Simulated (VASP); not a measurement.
# Si15GeC15 (a cell with a defect) (vacancy hop of C beside Ge) in VASP: further runs

Runs on Si15GeC15 (a cell with a defect) (vacancy hop of C beside Ge). Level: PBE. Tasks: single point.

All numbers are computed with VASP 6.6.1; they aren't measurements. Logs are shortened: lines on timing, memory, paths and dates and some standing lists are left out, and cuts for length are marked.

## Step 1: The cell of the first run

The cell holds a defect, 31 atoms: a = 7.586 Å, b = 7.586 Å, c = 7.586 Å, α = 109.47°, β = 109.47°, γ = 109.47°.

## Step 2: Single point, PBE

INCAR

```
SYSTEM = Si15GeC15
PREC = Accurate ; ENCUT = 520
EDIFF = 1E-6 ; ISMEAR = -1
SIGMA = 0.01 ; LREAL = Auto
LASPH = .TRUE. ; NELM = 120
ALGO = Normal ; ISIF = 2
LWAVE = .FALSE. ; LCHARG = .FALSE.
GGA = PE ; NBANDS = 88
GGA_COMPAT = .FALSE.
```

KPOINTS

```
regular mesh
0
G
  1 1 1
  0 0 0
```

POSCAR

```
Si15GeC15
1.0
   -4.3797050000      4.3797050000     -4.3797050000
    4.3797050000      4.3797050000      4.3797050000
    4.3797050000     -4.3797050000     -4.3797050000
Si Ge C
15 1 15
Direct
    0.0029539194      0.0031556023      0.7391310917
   -0.0058638832      0.2509294923      0.5013647931
    0.0042631173      0.5048514908      0.2560099596
   -0.0022972063      0.7353015104      0.0009282208
    0.2507337239     -0.0056941138      0.5014008293
    0.2509561285      0.4944003030     -0.0005068836
    0.2477554485      0.7483419636      0.7438127213
    0.5046368279      0.0044407169      0.2559724563
    0.4941855002      0.2511498628     -0.0005618408
    0.5059114452      0.5060912268      0.7582655503
    0.4950687802      0.7514104480      0.5003479593
    0.7351127153     -0.0020575776      0.0009684267
    0.7481246723      0.2480054524      0.7438382811
    0.7512318901      0.4953417163      0.5004013292
    0.7485370160      0.7487982254      0.2429030768
    0.2413528300      0.2415532750      0.2405464138
    0.0001176424      0.2502664289      0.7544218926
    0.0000159414      0.4995226382      0.4998176349
   -0.0011192548      0.7527882895      0.2500371097
    0.2500352481      0.0003332695      0.7544373041
    0.2463342732      0.2465191117      0.5083420072
    0.2466072473      0.5037126720      0.2460445169
    0.2506629302      0.7532757858      0.0002479245
    0.4993327405      0.0002606083      0.4998144330
    0.5035021192      0.2468245401      0.2460264214
    0.5004066385      0.5006219573      0.0013855854
    0.5023310957      0.7495839323      0.7501202407
    0.7525825908     -0.0008586702      0.2500523657
    0.7530666095      0.2508815513      0.0002517104
    0.7493850234      0.5025468418      0.7501134053
    0.7492375001      0.7494713444      0.5038417362
```

Potentials or basis: VASP PAW PBE potentials, release 64 (Si, Ge_d, C).

Run with:

```sh
$ cat potpaw_PBE.64/Si/POTCAR potpaw_PBE.64/Ge_d/POTCAR potpaw_PBE.64/C/POTCAR > POTCAR
$ mpirun -np 1 vasp_gam > vasp.out
```

OUTCAR:

```text
SYSTEM = Si15GeC15
   PREC = Accurate
   ENCUT = 520
   EDIFF = 1E-6
   ISMEAR = -1
   LREAL = Auto
   LASPH = .TRUE.
   NELM = 120
   ISIF = 2
   GGA = PE

 ion  position               nearest neighbor table
   1  0.003  0.003  0.739-  20 1.85  17 1.85  31 1.88   5 3.01   2 3.01   9 3.04   6 3.04  15 3.07
                             7 3.10  13 3.10  14 3.15  11 3.15
   2  0.994  0.251  0.501-  18 1.88  28 1.88  17 1.91  21 1.91   1 3.01  14 3.02  13 3.03   8 3.03
                             7 3.08   6 3.09   3 3.09  12 3.10  15 3.11
   3  0.004  0.505  0.256-  22 1.87  18 1.87  19 1.91  29 1.92   4 3.01   7 3.02   5 3.03  11 3.04
                            14 3.08   2 3.09  15 3.10   6 3.12  12 3.14
   4  0.998  0.735  0.001-  19 1.85  30 1.85  23 1.88   3 3.01  13 3.02  15 3.04  10 3.05   6 3.06
                             5 3.10  14 3.10   8 3.14   7 3.14
   5  0.251  0.994  0.501-  24 1.88  19 1.88  20 1.91  21 1.91   1 3.01  11 3.02   7 3.02   3 3.03
                            13 3.08   9 3.09   8 3.09   4 3.10  15 3.11
   6  0.251  0.494  0.999-  22 1.86  17 1.87  26 1.87  23 1.96   9 3.01   1 3.04   4 3.06  10 3.07
                            15 3.08   2 3.09  11 3.10  13 3.11   3 3.12
   7  0.248  0.748  0.744-  18 1.87  20 1.88  27 1.91  23 1.93  12 3.02   3 3.02   5 3.02  11 3.04
                            14 3.08   2 3.08   1 3.10  10 3.10   9 3.11   4 3.14
   8  0.505  0.004  0.256-  25 1.87  24 1.87  28 1.91  23 1.92  12 3.01  13 3.02   2 3.03  14 3.04
                            11 3.08   5 3.09  15 3.10   9 3.12   4 3.14
   9  0.494  0.251  0.999-  25 1.86  20 1.87  26 1.87  29 1.96   6 3.01   1 3.04  12 3.06  10 3.07
                            15 3.08   5 3.09  14 3.10   7 3.11   8 3.12
  10  0.506  0.506  0.758-  26 1.87  30 1.88  27 1.88  21 1.95  15 3.00   4 3.05  12 3.05   9 3.07
                             6 3.07  13 3.10   7 3.10  14 3.12  11 3.12
  11  0.495  0.751  0.500-  24 1.88  27 1.88  22 1.90  31 1.92   5 3.02   7 3.04   3 3.04  13 3.08
                             8 3.08  12 3.10   6 3.10  10 3.12   1 3.15
  12  0.735  0.998  0.001-  28 1.85  27 1.85  29 1.88   8 3.01   7 3.02  15 3.04  10 3.05   9 3.06
                             2 3.10  11 3.10   3 3.14  13 3.14
  13  0.748  0.248  0.744-  24 1.87  17 1.88  30 1.91  29 1.93   4 3.02   8 3.02   2 3.03  14 3.04
                            11 3.08   5 3.08   1 3.10  10 3.10   6 3.11  12 3.14
  14  0.751  0.495  0.500-  18 1.88  30 1.88  25 1.90  31 1.92   2 3.02  13 3.04   8 3.04   7 3.08
                             3 3.08   4 3.10   9 3.10  10 3.12   1 3.15
  15  0.749  0.749  0.243-  26 1.87  28 1.87  19 1.87  31 1.98  10 3.00  12 3.04   4 3.04   1 3.07
                             6 3.08   9 3.08   8 3.10   3 3.10   2 3.11   5 3.11
  16  0.241  0.242  0.241-  25 1.96  22 1.96  21 2.01
  17  0.000  0.250  0.754-   1 1.85   6 1.87  13 1.88   2 1.91
  18  0.000  0.500  0.500-   7 1.87   3 1.87   2 1.88  14 1.88
  19  0.999  0.753  0.250-   4 1.85  15 1.87   5 1.88   3 1.91
  20  0.250  0.000  0.754-   1 1.85   9 1.87   7 1.88   5 1.91
  21  0.246  0.247  0.508-   2 1.91   5 1.91  10 1.95  16 2.01
  22  0.247  0.504  0.246-   6 1.86   3 1.87  11 1.90  16 1.96
  23  0.251  0.753  0.000-   4 1.88   8 1.92   7 1.93   6 1.96
  24  0.499  0.000  0.500-  13 1.87   8 1.87   5 1.88  11 1.88
  25  0.504  0.247  0.246-   9 1.86   8 1.87  14 1.90  16 1.96
  26  0.500  0.501  0.001-  15 1.87   6 1.87   9 1.87  10 1.87
  27  0.502  0.750  0.750-  12 1.85  10 1.88  11 1.88   7 1.91
  28  0.753  0.999  0.250-  12 1.85  15 1.87   2 1.88   8 1.91
  29  0.753  0.251  0.000-  12 1.88   3 1.92  13 1.93   9 1.96
  30  0.749  0.503  0.750-   4 1.85  10 1.88  14 1.88  13 1.91
  31  0.749  0.749  0.504-   1 1.88  14 1.92  11 1.92  15 1.98

  LATTYP: Found a body centered cubic cell.
 ALAT       =     8.7594100000

  Lattice vectors:

 A1 = (  -4.3797050000,   4.3797050000,  -4.3797050000)
 A2 = (   4.3797050000,   4.3797050000,   4.3797050000)
 A3 = (   4.3797050000,  -4.3797050000,  -4.3797050000)

Analysis of symmetry for initial positions (statically):
=====================================================================
 Subroutine PRICEL returns:
 Original cell was already a primitive cell.

 Routine SETGRP: Setting up the symmetry group for a
 body centered cubic supercell.

 Subroutine GETGRP returns: Found  1 space group operations
 (whereof  1 operations were pure point group operations)
 out of a pool of 48 trial point group operations.

The static configuration has the point symmetry C_1 .

Analysis of symmetry for dynamics (positions and initial velocities):
=====================================================================
 Subroutine PRICEL returns:
 Original cell was already a primitive cell.

 Routine SETGRP: Setting up the symmetry group for a
 body centered cubic supercell.

 Subroutine GETGRP returns: Found  1 space group operations
 (whereof  1 operations were pure point group operations)
[... 90 lines left out ...]

 KPOINTS: regular mesh

Automatic generation of k-mesh.
 Grid dimensions read from file:
 generate k-points for:    1    1    1

 Generating k-lattice:

  Cartesian coordinates                     Fractional coordinates (reciprocal lattice)
     0.000000000  0.114162940 -0.114162940     1.000000000  0.000000000  0.000000000
     0.114162940  0.114162940  0.000000000     0.000000000  1.000000000  0.000000000
     0.114162940  0.000000000 -0.114162940     0.000000000  0.000000000  1.000000000

  Length of vectors
     0.161450778  0.161450778  0.161450778

  Shift w.r.t. Gamma in fractional coordinates (k-lattice)
     0.000000000  0.000000000  0.000000000

 Subroutine IBZKPT returns following result:
 ===========================================

 Found      1 irreducible k-points:

 Following reciprocal coordinates:
            Coordinates               Weight
  0.000000  0.000000  0.000000      1.000000
   k-points           NKPTS =      1   k-points in BZ     NKDIM =      1   number of bands    NBANDS=     88
   number of dos      NEDOS =    301   number of ions     NIONS =     31
   total plane-waves  NPLWV = 175616
   dimension x,y,z NGX =    56 NGY =   56 NGZ =   56
   dimension x,y,z NGXF=   112 NGYF=  112 NGZF=  112
   ions per type =              15   1  15
   NGX,Y,Z   is equivalent  to a cutoff of  12.27, 12.27, 12.27 a.u.
   NGXF,Y,Z  is equivalent  to a cutoff of  24.55, 24.55, 24.55 a.u.
 SYSTEM =  Si15GeC15
   PREC   = accura    normal or accurate (medium, high low for compatibility)
   ISTART =      0    job   : 0-new  1-cont  2-samecut
   ICHARG =      2    charge: 1-file 2-atom 10-const
   ISPIN  =      1    spin polarized calculation?
   LNONCOLLINEAR =      F non collinear calculations
   LSORBIT =      F    spin-orbit coupling
   LASPH  =      T    aspherical Exc in radial PAW
   ENCUT  =  520.0 eV  38.22 Ry    6.18 a.u.  14.10 14.10 14.10*2*pi/ulx,y,z
   NELM   =    120;   NELMIN=  2; NELMDL= -5     # of ELM steps
   EDIFF  = 0.1E-05   stopping-criterion for ELM
   LREAL  =      T    real-space projection
   EDIFFG = 0.1E-04   stopping-criterion for IOM
   NSW    =      0    number of steps for IOM
   IBRION =     -1    ionic relax: 0-MD 1-quasi-New 2-CG
   NFREE  =      0    steps in history (QN), initial steepest desc. (CG)
   ISIF   =      2    stress and relaxation
   ISYM   =      2    0-nonsym 1-usesym 2-fastsym
   POTIM  = 0.5000    time-step for ionic-motion
   TEBEG  =    0.0;   TEEND  =   0.0 temperature during run
   PSTRESS=    0.0 pullay stress
   NELECT =     134.0000    total number of electrons
   NUPDOWN=      -1.0000    fix difference up-down
   EMIN   =  10.00;   EMAX   =-10.00  energy-range for DOS
   EFERMI =   0.00;   METHOD = LEGACY
   ISMEAR =    -1;   SIGMA  =   0.01  broadening in eV -4-tet -1-fermi 0-gaus
   EFERMI_NEDOS =   21; number of points for ismear=-14 and -15
   IALGO  =     38    algorithm
   IMIX   =      4    mixing-type and parameters
     AMIX     =   0.40;   BMIX     =  1.00
     AMIX_MAG =   1.60;   BMIX_MAG =  1.00
  volume/ion in A,a.u.               =      10.84        73.15
  Fermi-wavevector in a.u.,A,eV,Ry     =   1.204976  2.277074 19.755198  1.451966
  Thomas-Fermi vector in A             =   2.340685
   LORBIT       =      0    0 simple, 1 ext, 2 COOP (PROOUT), +10 PAW based schemes
   GGA     = PE    functional components
   LHFCALC =     F    Hartree Fock is set to
   AEXX    =    0.0000 exact exchange contribution
   IVDW    =     0    specifies the selected vdW correction
   LEPSILON=     F    determine dielectric tensor
   LRPA    =     F    only Hartree local field effects (RPA)
 non-spin polarized calculation
  energy-cutoff  :      520.00
  volume of cell :      336.04
 maximum number of plane-waves:      4475
   NGX = 29   NGY = 29   NGZ = 29

 number of electron     133.9999989 magnetization

 Free energy of the ion-electron system (eV)
  ---------------------------------------------------
  ext. energy  EPLUGINS =         0.00000000
  ---------------------------------------------------
  free energy    TOTEN  =      -223.93673950 eV

  energy without entropy =     -223.93673935  energy(sigma->0) =     -223.93673942

 E-fermi :   9.2278     XC(G=0): -11.2659

 val. band max:        9.0754166633   @ k =   0.0000   0.0000   0.0000
 cond. band min:       9.3802362414   @ k =   0.0000   0.0000   0.0000
 fundamental gap:      0.3048195782
 Fermi energy:         9.2278263905

 k-point     1 :       0.0000    0.0000    0.0000
  band No.  band energies     occupation
      1     -16.2337      2.00000
      2     -16.2254      2.00000
      3     -16.2004      2.00000
      4     -16.1111      2.00000
      5     -16.1046      2.00000
      6      -7.5040      2.00000
[... 71 lines left out ...]
     78      13.2329      0.00000
     79      13.2796      0.00000
 [bands above 79 left out]

------------------------ aborting loop because EDIFF is reached ----------------------------------------

  FORCE on cell =-STRESS in cart. coord.  units (eV):
  Direction    XX          YY          ZZ          XY          YZ          ZX
  --------------------------------------------------------------------------------------
  -------------------------------------------------------------------------------------
  Total        3.4012183     -0.0197913      3.4381975     -1.8394265      1.8253032      0.7729627
  in kB       16.2162534     -0.0943606     16.3925619     -8.7699768      8.7026402      3.6853145
  external PRESSURE =      10.8381516 kB  Pullay stress =       0.0000000 kB

 VOLUME and BASIS-vectors are now :
 -----------------------------------------------------------------------------
  energy-cutoff  :      520.00
  volume of cell :      336.04
      direct lattice vectors                 reciprocal lattice vectors
    -4.379705000  4.379705000 -4.379705000     0.000000000  0.114162940 -0.114162940
     4.379705000  4.379705000  4.379705000     0.114162940  0.114162940  0.000000000
     4.379705000 -4.379705000 -4.379705000     0.114162940  0.000000000 -0.114162940

 POSITION                                       TOTAL-FORCE (eV/Angst)
 -----------------------------------------------------------------------------------
      3.23806     -3.21042     -3.23629        -0.001118      0.009567      0.003984
     -1.05920      3.25719     -5.45086         0.004969     -0.005799      0.003943
      3.31368      1.10852      1.07118        -0.000825      0.001748      0.002475
     -1.14517      7.58598     -1.15331        -0.000044     -0.005312      0.000364
      5.45261      3.25692      1.06064        -0.002777     -0.002035     -0.000056
      5.44370     -1.11304     -3.31127         0.001737      0.002441      0.002081
[... 23 lines left out ...]
      2.20420      2.19782     -4.36635        -0.009202     -0.005957      0.000799
      2.20770      4.35722     -2.20565        -0.012134     -0.001528      0.010646
 -----------------------------------------------------------------------------------
    total drift:                               -0.018145     -0.014446      0.017648

  FREE ENERGIE OF THE ION-ELECTRON SYSTEM (eV)
  ---------------------------------------------------
  free  energy   TOTEN  =      -223.9367395031 eV

  energy  without entropy=     -223.9367393469  energy(sigma->0) =     -223.93673942
```

It took 2 min on 1 thread of Intel Xeon 8259CL, shared host; peak memory 0.4 GiB.

What came out:

```yaml
Free_energy: -223.9367 eV
Pressure: 1.1 GPa
Largest_force: 0.025 eV/Å
Band_gap_on_the_k_mesh: 0.30 eV
```

Forces on the atoms (eV/Å):
```
Si  -0.001  0.010  0.004
Si   0.005 -0.006  0.004
Si  -0.001  0.002  0.002
Si   0.000 -0.005  0.000
Si  -0.003 -0.002  0.000
Si   0.002  0.002  0.002
Si   0.002  0.002 -0.004
Si   0.002  0.002  0.001
Si   0.002  0.001 -0.002
Si   0.002  0.000  0.000
Si   0.007  0.004 -0.002
Si  -0.004 -0.006  0.003
Si  -0.001  0.002 -0.002
Si  -0.002  0.000 -0.001
Si  -0.001 -0.001 -0.003
Ge   0.013  0.020 -0.010
C   -0.003  0.008  0.007
C   -0.007  0.001 -0.004
C    0.000 -0.002 -0.014
C   -0.010  0.010  0.002
C   -0.008  0.005  0.009
C   -0.008 -0.013 -0.012
C   -0.011 -0.002 -0.011
C    0.005 -0.002  0.007
C    0.015 -0.011  0.007
C    0.009 -0.002 -0.007
C   -0.003 -0.003  0.007
C    0.011 -0.006 -0.002
C    0.009  0.000  0.009
C   -0.009 -0.006  0.001
C   -0.012 -0.002  0.011
```

Levels at points of the mesh, in eV from the valence-band top:
```
           k point  band 65  band 66  band 67  band 68  band 69  band 70
(0.00, 0.00, 0.00)    -1.69    -1.68     0.00     0.30     0.49     1.02
```

Caveat: the k points lie up to 1.01 Å⁻¹ apart.

## Step 3: Single point, PBE

INCAR

```
ALGO     = Normal         # electronic algorithm
EDIFF    = 1E-6           # SCF threshold, eV
ENCUT    = 520            # plane-wave cutoff, eV
GGA      = PE             # functional
GGA_COMPAT= F            
ISIF     = 2              # what is computed and relaxed
ISMEAR   = -1             # smearing method
LASPH    = T              # aspherical terms in the spheres
LCHARG   = T              # write CHGCAR
LELF     = T              # ELF
LREAL    = Auto         
LVHAR    = T            
LWAVE    = F              # write WAVECAR
NBANDS   = 88             # bands
NELM     = 120            # most SCF steps
PREC     = Accurate       # precision mode
SIGMA    = 0.01           # smearing width, eV
```

KPOINTS

```
k-points
0
Gamma
  1 1 1
```

POSCAR

```
Si15GeC15
1.0
   -4.3797050000      4.3797050000     -4.3797050000
    4.3797050000      4.3797050000      4.3797050000
    4.3797050000     -4.3797050000     -4.3797050000
Si Ge C
15 1 15
Direct
   -0.0011030948     -0.0009532899      0.7416549904
   -0.0144860559      0.2478384083      0.4990501591
   -0.0004673015      0.4999983141      0.2440653111
    0.0004850681      0.7440717463     -0.0014495070
    0.2476870397     -0.0143375268      0.4990475067
    0.2459431542      0.5022451833     -0.0002415405
    0.2555405946      0.7552977372      0.7562149039
    0.4998515105     -0.0003135157      0.2440665696
    0.5021000789      0.2460903305     -0.0002357378
    0.5153993405      0.5155474526      0.7614865207
    0.5027077876      0.7462575987      0.5005479562
    0.7439249664      0.0006384463     -0.0014501636
    0.7551396617      0.2556861689      0.7562127281
    0.7461136647      0.5028601265      0.5005535790
    0.7569917865      0.7571447869      0.2572530897
    0.2517112697      0.2518605442      0.2591681156
    0.0034957317      0.2508010668      0.7500554933
    0.0040327931      0.5017143081      0.4997867897
    0.0000448156      0.7538066713      0.2498379751
    0.2506497010      0.0036461223      0.7500504747
   -0.0108712835     -0.0107190258     -0.0085069297
    0.2519168430      0.5087968991      0.2541151745
    0.2506208601      0.7515231027      0.0002353013
    0.5015634038      0.0041849356      0.4997851248
    0.5086466537      0.2520649557      0.2541068528
    0.4966495480      0.4968010287     -0.0037083770
    0.4968764362      0.7468184556      0.7454939945
    0.7536573830      0.0002003226      0.2498421583
    0.7513738479      0.2507749429      0.0002382706
    0.7466556844      0.4970184002      0.7454856263
    0.7502323046      0.7503864412      0.4986519073
```

Potentials or basis: VASP PAW PBE potentials, release 64 (Si, Ge_d, C).

Run with:

```sh
$ cat potpaw_PBE.64/Si/POTCAR potpaw_PBE.64/Ge_d/POTCAR potpaw_PBE.64/C/POTCAR > POTCAR
$ mpirun -np 1 vasp_gam > vasp.out
```

It took 2.4 min on 1 thread of Intel Xeon 8259CL, shared host; peak memory 0.41 GiB.

Results (log left out):

```yaml
Free_energy: -223.9365 eV
Pressure: 1.1 GPa
Largest_force: 0.026 eV/Å
Band_gap_on_the_k_mesh: 0.31 eV
```

Forces on the atoms (eV/Å):
```
Si  -0.001  0.003  0.002
Si   0.012  0.003  0.006
Si  -0.001 -0.002  0.001
Si  -0.004 -0.005 -0.005
Si  -0.006  0.003 -0.012
Si  -0.001  0.002  0.002
Si  -0.002 -0.001 -0.001
Si  -0.002 -0.004  0.001
Si  -0.002  0.002  0.003
Si  -0.007  0.002  0.009
Si  -0.003 -0.008 -0.004
Si   0.006 -0.006  0.004
Si   0.000  0.000  0.001
Si   0.004 -0.008  0.005
Si  -0.004  0.001  0.004
Ge  -0.007  0.024  0.007
C    0.001 -0.016  0.000
C    0.000 -0.003  0.004
C   -0.009 -0.014  0.001
C    0.000 -0.017 -0.003
C    0.004 -0.001 -0.004
C   -0.007 -0.008 -0.005
C    0.007  0.018  0.003
C   -0.004 -0.002 -0.001
C    0.005 -0.008  0.008
C    0.018 -0.003 -0.017
C    0.019  0.012  0.000
C   -0.002 -0.014  0.008
C   -0.003  0.020 -0.005
C   -0.001  0.013 -0.018
C   -0.006  0.015  0.007
```

Stress tensor (GPa, compression positive):
```
 1.61  0.88  0.31
 0.88  0.00 -0.88
 0.31 -0.88  1.61
```

Levels at points of the mesh, in eV from the valence-band top:
| k point | band 64 | band 65 | band 66 | band 67 | band 68 | band 69 | band 70 | band 71 |
| --- | --- | --- | --- | --- | --- | --- | --- | --- |
| (0.00, 0.00, 0.00) | -1.72 | -1.69 | -1.68 | 0.00 | 0.31 | 0.49 | 1.02 | 1.19 |

Caveat: the k points lie up to 1.01 Å⁻¹ apart.

(Part 1 of 2 ends here.)
